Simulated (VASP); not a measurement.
# As (R-3m) in VASP: settings compared, part 2 of 2

VASP 6.6.1. Earlier steps stand in the parts before.

## 3. Electric field gradients, PBEsol (23.75 Å³/atom)

This run uses another cell than the first one, of 23.75 Å³/atom.

INCAR reads:

```
PREC = Accurate ; ENCUT = 400
EDIFF = 1E-8 ; ISMEAR = -1
SIGMA = 0.05 ; LREAL = False
LASPH = True ; NELM = 120
ALGO = Normal ; ISIF = 2
LWAVE = False ; LCHARG = False
GGA = PS ; LEFG = True
NBANDS = 22 ; GGA_COMPAT = False
```

KPOINTS reads:

```
regular mesh
0
Gamma
  12 12 12
```

POSCAR reads:

```
As
1.0
    1.9081937908      1.1016961988      3.7650727696
   -1.9081937908      1.1016961988      3.7650727696
    0.0000000000     -2.2033923975      3.7650727696
As
2
Direct
    0.2244335900      0.2244335900      0.2244335900
    0.7755664100      0.7755664100      0.7755664100
```

Potentials or basis: VASP PAW PBE potentials, release 64 (As_d).

Run with:

```bash
> cat potpaw_PBE.64/As_d/POTCAR > POTCAR
> mpirun -np 1 vasp_std > vasp.out
```

OUTCAR:

```text
PREC = Accurate
   ENCUT = 400
   EDIFF = 1E-8
   ISMEAR = -1
   LREAL = False
   LASPH = True
   NELM = 120
   ISIF = 2
   GGA = PS

 ion  position               nearest neighbor table
   1  0.224  0.224  0.224-   2 2.56   2 2.56   2 2.56
   2  0.776  0.776  0.776-   1 2.56   1 2.56   1 2.56

  LATTYP: Found a trigonal (rhomboedric) cell.
 ALAT       =     4.3624203165
 COS(alpha) =     0.6173339462

  Lattice vectors:

 A1 = (   1.9081937908,   1.1016961988,   3.7650727696)
 A2 = (  -1.9081937908,   1.1016961988,   3.7650727696)
 A3 = (   0.0000000000,  -2.2033923975,   3.7650727696)

Analysis of symmetry for initial positions (statically):
=====================================================================
 Subroutine PRICEL returns:
 Original cell was already a primitive cell.

 Routine SETGRP: Setting up the symmetry group for a
 trigonal (rhombohedral) supercell.

 Subroutine GETGRP returns: Found 12 space group operations
 (whereof 12 operations were pure point group operations)
 out of a pool of 12 trial point group operations.

The static configuration has the point symmetry D_3d.

Analysis of symmetry for dynamics (positions and initial velocities):
=====================================================================
 Subroutine PRICEL returns:
 Original cell was already a primitive cell.

 Routine SETGRP: Setting up the symmetry group for a
 trigonal (rhombohedral) supercell.

 Subroutine GETGRP returns: Found 12 space group operations
 (whereof 12 operations were pure point group operations)
 out of a pool of 12 trial point group operations.

The dynamic configuration has the point symmetry D_3d.

[... 154 lines left out ...]
      1     -33.2668      2.00000
      2     -33.2668      2.00000
      3     -33.2305      2.00000
      4     -33.2305      2.00000
      5     -33.1999      2.00000
      6     -33.1734      2.00000
[... 589 lines left out ...]
     21      12.4935      0.00000
     22      13.9838      0.00000

 [... further k-points ...]

------------------------ aborting loop because EDIFF is reached ----------------------------------------

  FORCE on cell =-STRESS in cart. coord.  units (eV):
  Direction    XX          YY          ZZ          XY          YZ          ZX
  --------------------------------------------------------------------------------------
  -------------------------------------------------------------------------------------
  Total       -1.3662791     -1.3662791     -1.3001049      0.0000000     -0.0000000      0.0000000
  in kB      -46.0936449    -46.0936449    -43.8611498      0.0000000     -0.0000000      0.0000000
  external PRESSURE =     -45.3494799 kB  Pullay stress =       0.0000000 kB

 VOLUME and BASIS-vectors are now :
 -----------------------------------------------------------------------------
  energy-cutoff  :      400.00
  volume of cell :       47.49
      direct lattice vectors                 reciprocal lattice vectors
     1.908193791  1.101696199  3.765072770     0.262027894  0.151281875  0.088533039
    -1.908193791  1.101696199  3.765072770    -0.262027894  0.151281875  0.088533039
     0.000000000 -2.203392398  3.765072770     0.000000000 -0.302563750  0.088533039

 POSITION                                       TOTAL-FORCE (eV/Angst)
 -----------------------------------------------------------------------------------
      0.00000      0.00000      2.53503         0.000000     -0.000000     -0.157333
      0.00000      0.00000      8.76019         0.000000      0.000000      0.157333
 -----------------------------------------------------------------------------------
    total drift:                                0.000000     -0.000000      0.000000

  FREE ENERGIE OF THE ION-ELECTRON SYSTEM (eV)
  ---------------------------------------------------
  free  energy   TOTEN  =       -10.1647835110 eV

  energy  without entropy=      -10.1628158000  energy(sigma->0) =      -10.16379966

 Electric field gradients (V/A^2)
---------------------------------------------------------------------
 ion       V_xx      V_yy      V_zz      V_xy      V_xz      V_yz
---------------------------------------------------------------------
   1      25.735    25.735   -51.469     0.000    -0.000    -0.000
   2      25.735    25.735   -51.469    -0.000    -0.000    -0.000
---------------------------------------------------------------------

 Electric field gradients after diagonalization (V/A^2)
 (convention: |V_zz| > |V_xx| > |V_yy|)
----------------------------------------------------------------------
 ion       V_xx      V_yy      V_zz     asymmetry (V_yy - V_xx)/ V_zz
----------------------------------------------------------------------
   1      25.735    25.735   -51.469       0.000
   2      25.735    25.735   -51.469       0.000
----------------------------------------------------------------------

           NMR quadrupolar parameters

 Cq : quadrupolar parameter    Cq=e*Q*V_zz/h
 eta: asymmetry parameters     (V_yy - V_xx)/ V_zz
 Q  : nuclear electric quadrupole moment in mb (millibarn)
----------------------------------------------------------------------
 ion       Cq(MHz)       eta       Q (mb)
----------------------------------------------------------------------
   1      -0.124       0.000       1.000
   2      -0.124       0.000       1.000
----------------------------------------------------------------------
```

OSZICAR:

```text
N       E                     dE             d eps       ncg     rms          rms(c)
DAV:   1     0.185947707592E+03    0.18595E+03   -0.11807E+04 10898   0.586E+03
DAV:   2     0.171984837274E+02   -0.16875E+03   -0.16109E+03  8430   0.815E+02
DAV:   3    -0.890508330249E+01   -0.26104E+02   -0.25671E+02  9126   0.142E+02
DAV:   4    -0.101803770264E+02   -0.12753E+01   -0.12731E+01  9840   0.366E+01
DAV:   5    -0.102053717442E+02   -0.24995E-01   -0.24994E-01  9192   0.623E+00    0.357E+00
DAV:   6    -0.101782446629E+02    0.27127E-01   -0.10688E-02 11016   0.120E+00    0.208E+00
DAV:   7    -0.101645892859E+02    0.13655E-01   -0.13814E-02 10298   0.135E+00    0.940E-02
DAV:   8    -0.101647646655E+02   -0.17538E-03   -0.14718E-03  9280   0.535E-01    0.313E-02
DAV:   9    -0.101647819924E+02   -0.17327E-04   -0.34297E-05 10328   0.550E-02    0.848E-03
DAV:  10    -0.101647832522E+02   -0.12599E-05   -0.43519E-06 10966   0.332E-02    0.251E-03
DAV:  11    -0.101647834327E+02   -0.18053E-06   -0.41136E-07 10668   0.101E-02    0.125E-03
DAV:  12    -0.101647835349E+02   -0.10221E-06   -0.35026E-08  8262   0.193E-03    0.197E-04
DAV:  13    -0.101647835229E+02    0.12036E-07   -0.42516E-09  6186   0.126E-03    0.674E-05
DAV:  14    -0.101647835110E+02    0.11867E-07   -0.95230E-10  4704   0.382E-04    0.216E-05
DAV:  15    -0.101647835110E+02    0.16371E-10   -0.23827E-10  4566   0.260E-04
   1 F= -.10164784E+02 E0= -.10163800E+02  d E =-.196771E-02
```

stdout:

```text
POSCAR found type information on POSCAR As
 POSCAR found :  1 types and       2 ions
 scaLAPACK will be used
 -----------------------------------------------------------------------------
|                                                                             |
|                                                                             |
|     You enforced a specific xc type in the INCAR file but a different       |
|     I HOPE YOU KNOW WHAT YOU ARE DOING!                                     |
|                                                                             |
 -----------------------------------------------------------------------------

 LDA part: xc-table for (Slater+PW92), standard interpolation
 POSCAR, INCAR and KPOINTS ok, starting setup
 FFT: planning ... GRIDC
 FFT: planning ... GRID_SOFT
 FFT: planning ... GRID
 WAVECAR not read
 entering main loop
ion   1

ion   2
```

Run time: 64 s. Hardware: 1 thread of AMD EPYC 9R45 (Zen 5), shared host; peak memory 0.2 GiB.

What came out:

- Free energy: -10.1648 eV
- Pressure: -4.5 GPa
- Largest force: 0.157 eV/Å
- Band gap on the k mesh: zero (bands 15 and 16 overlap by 0.46 eV)
- Largest electric field gradient by atom: As -51.5 V/Å²

Forces in eV/Å, atoms in the order of the input:
```
As   0.000  0.000 -0.157
As   0.000  0.000  0.157
```

Stress tensor (GPa, compression positive):
```
-4.61  0.00  0.00
 0.00 -4.61  0.00
 0.00  0.00 -4.39
```

Levels at points of the mesh, in eV from the Fermi level:
```csv
k point,band 11,band 12,band 13,band 14,band 15,band 16,band 17,band 18,band 19,band 20
"(0.00, 0.00, 0.00)",-14.46,-6.47,-2.55,-1.81,-1.81,1.33,2.59,2.59,7.12,7.12
"(0.50, 0.00, 0.00)",-12.00,-10.70,-3.02,-2.78,-0.70,-0.36,0.38,1.63,8.15,8.32
"(0.50, 0.50, 0.00)",-12.00,-9.72,-5.48,-3.87,-3.69,1.48,4.73,6.14,6.44,10.35
"(0.50, 0.50, 0.50)",-13.56,-9.57,-1.60,-1.60,-0.70,1.05,1.05,1.60,7.47,10.02
```

Electric field gradients, principal values (V/Å²):
| atom | least | middle | greatest (by size) |
| --- | --- | --- | --- |
| 1 As | 25.735 | 25.735 | -51.469 |
| 2 As | 25.735 | 25.735 | -51.469 |

Caveat: the cell stands under tension; without QUAD_EFG the Cq values of the log hold for a quadrupole moment of 1 mb, not for the nuclei; the PAW data sets were made with another functional, which shifts forces and pressure a little.
